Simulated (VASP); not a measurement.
# Al16Si (a cell with a defect) in VASP: notebook

The runs below take Al16Si (a cell with a defect) through single point, with LDA, PBEsol, PBE.

All numbers are computed with VASP 6.6.1; they aren't measurements. Logs are shortened: lines on timing, memory, paths and dates and some standing lists are left out, and cuts for length are marked.

## 1. The cell of the first run

The cell holds a defect, 17 atoms: a = 6.996 Å, b = 6.996 Å, c = 6.996 Å, α = 109.47°, β = 109.47°, γ = 109.47°.

## 2. Single point, LDA

Contents of INCAR:

```
SYSTEM = Al16Si
  PREC = Accurate
  ENCUT = 400
  EDIFF = 1E-6
  ISMEAR = 1
  SIGMA = 0.1
  LREAL = .False.
  LASPH = .True.
  NELM = 120
  ALGO = Normal
  ISIF = 2
  LWAVE = .False.
  LCHARG = .True.
  GGA = CA
  LELF = .True.
  LVHAR = .True.
  NBANDS = 40
  GGA_COMPAT = .False.
```

Contents of KPOINTS:

```
regular mesh
0
Gamma
  3 3 3
  0 0 0
```

Contents of POSCAR:

```
Al16Si
1.0
   -4.0389296000      4.0389296000      4.0389296000
    4.0389296000     -4.0389296000      4.0389296000
    4.0389296000      4.0389296000     -4.0389296000
Al Si
16 1
Direct
    0.0000922100      0.0142303900      0.0410519000
   -0.0105246000      0.2356513200      0.7484379400
    0.0012605300      0.4353389300      0.4711473700
   -0.0087511600      0.7541043600      0.2803244600
    0.3204742900      0.0731919800      0.7895054900
    0.2610435700      0.2544297900      0.5079226600
    0.2206531600      0.4863488100      0.2333207900
    0.2483680500      0.7539364200      0.0230652800
    0.4885175100      0.0217338400      0.5008717900
    0.5074067100      0.2720427500      0.2662767300
    0.4868556200      0.5161158300     -0.0064652200
    0.4891160700      0.7542304800      0.7464245100
    0.7247986500     -0.0077539100      0.2319500000
    0.7608955700      0.2541241900      0.0079719200
    0.7401830000      0.4938056600      0.7803965000
    0.6542375400      0.7537288100      0.4390068100
    0.9736429600      0.7546816700      0.6809276900
```

Potentials or basis: VASP PAW LDA potentials, release 64 (Al, Si).

The run is started by

```sh
$ cat potpaw_LDA.64/Al/POTCAR potpaw_LDA.64/Si/POTCAR > POTCAR
$ mpirun -np 1 vasp_std > vasp.out
```

OUTCAR:

```text
SYSTEM = Al16Si
   PREC = Accurate
   ENCUT = 400
   EDIFF = 1E-6
   ISMEAR = 1
   LREAL = .False.
   LASPH = .True.
   NELM = 120
   ISIF = 2
   GGA = CA

 ion  position               nearest neighbor table
   1  0.000  0.014  0.041-  17 2.47   6 2.67  13 2.68   7 2.71  14 2.75   4 2.85  10 2.91   8 2.91
                            12 2.93   2 2.95  15 2.97   5 3.28
   2  0.989  0.236  0.748-   3 2.75   7 2.77  14 2.79  16 2.83  11 2.85   9 2.87   5 2.87  15 2.91
                             6 2.93   1 2.95  13 2.95   8 2.96  17 3.20
   3  0.001  0.435  0.471-  17 2.34   6 2.53  13 2.56   7 2.64  14 2.67   2 2.75  12 2.83  10 2.88
                             4 2.96   8 3.18  15 3.27
   4  0.991  0.754  0.280-  17 2.84   7 2.85   9 2.85   1 2.85  15 2.86  14 2.87   6 2.87  11 2.90
                            13 2.90  16 2.92   8 2.94   5 2.96   3 2.96
   5  0.320  0.073  0.790-  17 2.34  14 2.53  11 2.56   9 2.64   6 2.67  10 2.75  12 2.83   2 2.87
                             4 2.96   8 3.18   1 3.28
   6  0.261  0.254  0.508-   3 2.53   9 2.63   5 2.67   1 2.67  15 2.75  11 2.78  10 2.79  12 2.86
                             4 2.87   7 2.90   2 2.93  13 3.06
   7  0.221  0.486  0.233-  16 2.51  14 2.63   3 2.64   1 2.71   8 2.74   2 2.77   4 2.85  10 2.87
                            11 2.90   6 2.90  12 2.93   9 3.06
   8  0.248  0.754  0.023-  17 2.52  11 2.73  13 2.73   9 2.74   7 2.74  15 2.90   1 2.91   4 2.94
                            12 2.96  10 2.96   2 2.96   3 3.18   5 3.18  16 3.32
   9  0.489  0.022  0.501-  16 2.51   6 2.63   5 2.64  15 2.71   8 2.74  10 2.77   4 2.85   2 2.87
                            13 2.89  14 2.91  12 2.93   7 3.06
  10  0.507  0.272  0.266-   5 2.75   9 2.77   6 2.79  16 2.83  13 2.85   7 2.87   3 2.88   1 2.91
                            14 2.93  15 2.95  11 2.95   8 2.96  17 3.21
  11  0.487  0.516  0.994-   5 2.56  16 2.58  15 2.68  13 2.72   8 2.73  12 2.77   6 2.78   2 2.85
                             7 2.90   4 2.90  10 2.95  14 3.06
  12  0.489  0.754  0.746-  16 2.76  11 2.77  13 2.77   5 2.83   3 2.83   6 2.86  14 2.86   1 2.93
                             9 2.93   7 2.93  15 2.93   8 2.96
  13  0.725  0.992  0.232-   3 2.56  16 2.58   1 2.68  11 2.72   8 2.73  12 2.77  14 2.78  10 2.85
                             9 2.89   4 2.90   2 2.95   6 3.06
  14  0.761  0.254  0.008-   5 2.53   7 2.63   3 2.67  15 2.67   1 2.75  13 2.78   2 2.79  12 2.86
                             4 2.87   9 2.91  10 2.93  11 3.06
  15  0.740  0.494  0.780-  17 2.47  14 2.67  11 2.68   9 2.71   6 2.75   4 2.86   8 2.90   2 2.91
                            12 2.93  10 2.95   1 2.97   3 3.27
  16  0.654  0.754  0.439-  17 2.31   7 2.51   9 2.51  11 2.58  13 2.58  12 2.76  10 2.83   2 2.83
                             4 2.92   8 3.32
  17  0.974  0.755  0.681-  16 2.31   5 2.34   3 2.34   1 2.47  15 2.47   8 2.52   4 2.84   2 3.20
                            10 3.21

  LATTYP: Found a body centered cubic cell.
 ALAT       =     8.0778592000

  Lattice vectors:

 A1 = (  -4.0389296000,   4.0389296000,   4.0389296000)
 A2 = (   4.0389296000,  -4.0389296000,   4.0389296000)
 A3 = (   4.0389296000,   4.0389296000,  -4.0389296000)

Analysis of symmetry for initial positions (statically):
[... 165 lines left out ...]
  volume/ion in A,a.u.               =      15.50       104.62
  Fermi-wavevector in a.u.,A,eV,Ry     =   0.953066  1.801034 12.358646  0.908335
  Thomas-Fermi vector in A             =   2.081687
   LORBIT       =      0    0 simple, 1 ext, 2 COOP (PROOUT), +10 PAW based schemes
   GGA     = CA    functional components
   LHFCALC =     F    Hartree Fock is set to
   AEXX    =    0.0000 exact exchange contribution
   IVDW    =     0    specifies the selected vdW correction
   LEPSILON=     F    determine dielectric tensor
   LRPA    =     F    only Hartree local field effects (RPA)
 non-spin polarized calculation
 Methfessel and Paxton  Order N= 1 SIGMA  =   0.10
  energy-cutoff  :      400.00
  volume of cell :      263.55
 maximum number of plane-waves:      4785
 NGX is ok and might be reduce to    48

 number of electron      52.0000000 magnetization

 Free energy of the ion-electron system (eV)
  ---------------------------------------------------
  ext. energy  EPLUGINS =         0.00000000
  ---------------------------------------------------
  free energy    TOTEN  =       -70.58840297 eV

  energy without entropy =      -70.58139786  energy(sigma->0) =      -70.58606793

 E-fermi :   8.7021     XC(G=0): -10.5709

 val. band max:        8.6830004041   @ k =   0.3333  -0.3333   0.3333
 cond. band min:       8.7030532253   @ k =   0.0000   0.3333   0.0000
 fundamental gap:      0.0200528212
 Fermi energy:         8.7020539414

 k-point     1 :       0.0000    0.0000    0.0000
  band No.  band energies     occupation
      1      -3.3588      2.00000
      2      -0.5915      2.00000
      3       0.8199      2.00000
      4       0.8720      2.00000
      5       1.2104      2.00000
      6       1.3320      2.00000
[... 563 lines left out ...]
     37      11.1838      0.00000
     38      11.2091      0.00000
 [bands above 38 left out]

------------------------ aborting loop because EDIFF is reached ----------------------------------------

  FORCE on cell =-STRESS in cart. coord.  units (eV):
  Direction    XX          YY          ZZ          XY          YZ          ZX
  --------------------------------------------------------------------------------------
  -------------------------------------------------------------------------------------
  Total       10.4290525     11.1231425     10.4563923     -1.9891140      2.0328996      1.1436267
  in kB       63.4010710     67.6206343     63.5672774    -12.0923699     12.3585545      6.9524202
  external PRESSURE =      64.8629942 kB  Pullay stress =       0.0000000 kB

 VOLUME and BASIS-vectors are now :
 -----------------------------------------------------------------------------
  energy-cutoff  :      400.00
  volume of cell :      263.55
      direct lattice vectors                 reciprocal lattice vectors
    -4.038929600  4.038929600  4.038929600     0.000000000  0.123795176  0.123795176
     4.038929600 -4.038929600  4.038929600     0.123795176  0.000000000  0.123795176
     4.038929600  4.038929600 -4.038929600     0.123795176  0.123795176  0.000000000

 POSITION                                       TOTAL-FORCE (eV/Angst)
 -----------------------------------------------------------------------------------
      0.22291      0.10870     -0.10796         0.009407     -0.000487     -0.002725
     -0.02175      6.06753      1.92531         0.031206     -0.005314      0.006654
      3.65614      0.14972     -0.13954        -0.037794     -0.002790     -0.004210
      0.17440      2.09002      5.91715        -0.014792     -0.017252      0.014563
      2.19000      4.18751     -1.59877         0.003174     -0.002090      0.036479
      2.02475      2.07818      0.03050        -0.005578      0.013522      0.006258
[... 9 lines left out ...]
      2.17496      1.37128      3.91356        -0.000347     -0.023948      0.000806
      1.86585      3.63459      4.23036         0.000982      0.026571      0.000269
 -----------------------------------------------------------------------------------
    total drift:                                0.000003      0.000010     -0.000069

  FREE ENERGIE OF THE ION-ELECTRON SYSTEM (eV)
  ---------------------------------------------------
  free  energy   TOTEN  =       -70.5884029704 eV

  energy  without entropy=      -70.5813978628  energy(sigma->0) =      -70.58606793
```

stdout:

```text
POSCAR found type information on POSCAR AlSi
 POSCAR found :  2 types and      17 ions
 scaLAPACK will be used
 -----------------------------------------------------------------------------
|                                                                             |
|                                                                             |
|     You have a (more or less) 'large supercell' and for larger cells it     |
|     might be more efficient to use real-space projection operators.         |
|     Therefore, try LREAL= Auto in the INCAR file.                           |
|     Mind: For very accurate calculation, you might also keep the            |
|     reciprocal projection scheme (i.e. LREAL=.FALSE.).                      |
|                                                                             |
 -----------------------------------------------------------------------------

 LDA part: xc-table for (Slater(with rela. corr.)+CA(PZ))
 , standard interpolation
 POSCAR, INCAR and KPOINTS ok, starting setup
 FFT: planning ... GRIDC
 FFT: planning ... GRID_SOFT
 FFT: planning ... GRID
 WAVECAR not read
 entering main loop
```

Wall time 3.8 min (1 thread of Intel Xeon 8259CL, shared host); peak memory 0.28 GiB.

Results:

```
Free energy            : -70.5884 eV
Pressure               : 6.5 GPa
Largest force          : 0.038 eV/Å
Band gap on the k mesh : zero (bands 26 and 27 overlap by 1.29 eV)
```

Forces on the atoms (eV/Å):
```
Al   0.009  0.000 -0.003
Al   0.031 -0.005  0.007
Al  -0.038 -0.003 -0.004
Al  -0.015 -0.017  0.015
Al   0.003 -0.002  0.036
Al  -0.006  0.014  0.006
Al  -0.004 -0.006 -0.021
Al  -0.004  0.011  0.004
Al   0.019 -0.006  0.005
Al  -0.005 -0.004 -0.030
Al   0.011 -0.007  0.009
Al   0.009  0.019 -0.010
Al  -0.010 -0.009 -0.009
Al  -0.007  0.014  0.006
Al   0.004  0.000 -0.011
Al   0.000 -0.024  0.001
Si   0.001  0.027  0.000
```

Levels at points of the mesh, in eV from the Fermi level:
| k point | band 22 | band 23 | band 24 | band 25 | band 26 | band 27 | band 28 | band 29 |
| --- | --- | --- | --- | --- | --- | --- | --- | --- |
| (0.00, 0.00, 0.00) | -0.48 | 0.42 | 0.46 | 0.47 | 0.74 | 0.79 | 0.81 | 0.87 |

Caveat: the k points lie up to 0.37 Å⁻¹ apart, too coarse for converged energies and pressures of a metal.

## 3. Single point, PBEsol

Contents of INCAR:

```
PREC = Accurate ; ENCUT = 400
EDIFF = 1E-6 ; ISMEAR = 1
SIGMA = 0.1 ; LREAL = F
LASPH = T ; NELM = 120
ALGO = Normal ; ISIF = 2
LWAVE = F ; LCHARG = F
GGA = PS ; NBANDS = 40
GGA_COMPAT = F
```

Contents of KPOINTS:

```
Automatic mesh
0
Gamma
  3 3 3
```

POSCAR is that of step 2.

Potentials or basis: VASP PAW PBE potentials, release 64 (Al, Si).

The run is started by

```sh
$ cat potpaw_PBE.64/Al/POTCAR potpaw_PBE.64/Si/POTCAR > POTCAR
$ mpirun -np 1 vasp_std > vasp.out
```

Wall time 3 min (1 thread of Intel Xeon 8259CL, shared host); peak memory 0.34 GiB.

It converged, with:

| Item | Value |
| --- | --- |
| Free energy | -68.4980 eV |
| Pressure | 8.7 GPa |
| Largest force | 0.016 eV/Å |
| Band gap on the k mesh | zero (bands 26 and 27 overlap by 1.28 eV) |

Forces in eV/Å, atoms in the order of the input:
```
Al  -0.012 -0.006  0.001
Al  -0.006  0.000 -0.004
Al   0.004 -0.004  0.000
Al   0.009  0.003 -0.009
Al  -0.001 -0.003 -0.006
Al   0.002  0.001  0.003
Al  -0.001  0.003 -0.006
Al  -0.005 -0.012  0.005
Al   0.004  0.003  0.002
Al   0.006  0.001  0.007
Al   0.004 -0.002  0.001
Al   0.000 -0.004  0.000
Al  -0.002 -0.003 -0.002
Al  -0.004  0.001 -0.003
Al   0.000 -0.005  0.011
Al  -0.001  0.016  0.001
Si   0.003  0.011 -0.002
```

Stress tensor (GPa, compression positive):
```
 8.51 -1.25  0.72
-1.25  8.92  1.28
 0.72  1.28  8.53
```

Levels at points of the mesh, in eV from the Fermi level:
| k point | band 23 | band 24 | band 25 | band 26 | band 27 | band 28 |
| --- | --- | --- | --- | --- | --- | --- |
| (0.00, 0.00, 0.00) | 0.41 | 0.45 | 0.46 | 0.72 | 0.78 | 0.79 |

Caveat: the k points lie up to 0.37 Å⁻¹ apart, too coarse for converged energies and pressures of a metal; the PAW data sets were made with another functional, which shifts forces and pressure a little.

## 4. Single point, PBE

Contents of INCAR:

```
  ALGO = Normal
  EDIFF = 1E-6
  ENCUT = 400
  GGA = PE
  GGA_COMPAT = False
  ISIF = 2
  ISMEAR = 1
  LASPH = True
  LCHARG = False
  LREAL = False
  LWAVE = False
  NBANDS = 40
  NELM = 120
  PREC = Accurate
  SIGMA = 0.1
```

Contents of KPOINTS:

```
k-points
0
Gamma
  3 3 3
```

Contents of POSCAR:

```
Al16Si
1.0
   -4.0389296000      4.0389296000      4.0389296000
    4.0389296000     -4.0389296000      4.0389296000
    4.0389296000      4.0389296000     -4.0389296000
Al Si
16 1
Direct
    0.0289892401      0.0186845297      0.0467106433
   -0.0150886512      0.2108016441      0.7330850728
    0.0317119912      0.4887806165      0.5176844380
   -0.0134893413      0.7616917859      0.2859735411
    0.2720344519      0.0074288247      0.7759564564
    0.2582187865      0.2610616189      0.5042987132
    0.1861415213      0.4756376541      0.2161539285
    0.2771445930      0.7618481392      0.0251860047
    0.4795950145      0.0313642506      0.5169960130
    0.5162565844      0.2817005030      0.2743851985
    0.4771576113      0.4733166183     -0.0417297444
    0.5161319227      0.7517286263      0.7432433336
    0.7619959506      0.0255384496      0.2429113892
    0.7325079397      0.2357883386      0.0078393295
    0.7886575938      0.4862421964      0.8162975903
    0.6058320502      0.7479416081      0.3702227194
    0.8695243165      0.7238269268      0.6481522976
```

The run is started by

```sh
$ cat potpaw_PBE.64/Al/POTCAR potpaw_PBE.64/Si/POTCAR > POTCAR
$ mpirun -np 1 vasp_std > vasp.out
```

Wall time 3.5 min (1 thread of Intel Xeon 8481C, shared host); peak memory 0.34 GiB.

It converged, with:

```
Free energy            : -62.2951 eV
Pressure               : 10.2 GPa
Largest force          : 0.135 eV/Å
Band gap on the k mesh : zero (bands 26 and 27 overlap by 1.23 eV)
```

Forces on the atoms (eV/Å):
```
Al   0.018  0.024  0.004
Al   0.017 -0.016 -0.008
Al  -0.020  0.018  0.005
Al  -0.020 -0.001 -0.005
Al  -0.005  0.024  0.019
Al   0.003  0.023 -0.026
Al   0.007  0.027 -0.017
Al   0.003 -0.020 -0.033
Al  -0.014 -0.018 -0.029
Al   0.009  0.027 -0.003
Al   0.007 -0.009 -0.019
Al  -0.012  0.032 -0.001
Al   0.005 -0.013 -0.018
Al  -0.004  0.008  0.016
Al  -0.008 -0.113 -0.025
Al  -0.009 -0.013  0.008
Si   0.023  0.021  0.132
```

Stress tensor (GPa, compression positive):
```
 9.81 -0.18 -0.01
-0.18 10.50 -0.83
-0.01 -0.83 10.16
```

Levels at points of the mesh, in eV from the Fermi level:
```tsv
k point	band 22	band 23	band 24	band 25	band 26	band 27	band 28	band 29
(0.00, 0.00, 0.00)	0.07	0.34	0.46	0.47	0.50	0.66	0.84	0.85
```

Caveat: the k points lie up to 0.37 Å⁻¹ apart, too coarse for converged energies and pressures of a metal.

## 5. Overview

```csv
level,potentials or basis,cell,gap on the mesh (eV),pressure (GPa),largest force (eV/Å)
LDA,"VASP PAW LDA potentials, release 64 (Al, Si)","as given, atomic positions A",none,6.5,0.04
PBEsol,"VASP PAW PBE potentials, release 64 (Al, Si)","as given, atomic positions A",none,8.7,0.02
PBE,"VASP PAW PBE potentials, release 64 (Al, Si)","as given, atomic positions B",none,10.2,0.14
```

Alike in all rows: task single point; no spin polarisation; k mesh 3 × 3 × 3; cutoff (eV) 400; smearing methfessel-paxton 0.1 eV.

Caveats: all runs use coarse meshes; the PAW data sets were made with another functional, which shifts forces and pressure a little (at least some runs).

Total energies depend on the potentials used, so only differences within one code and one set of settings carry meaning.

The gap in the log of VASP goes by the Fermi energy; the results here count the filled bands.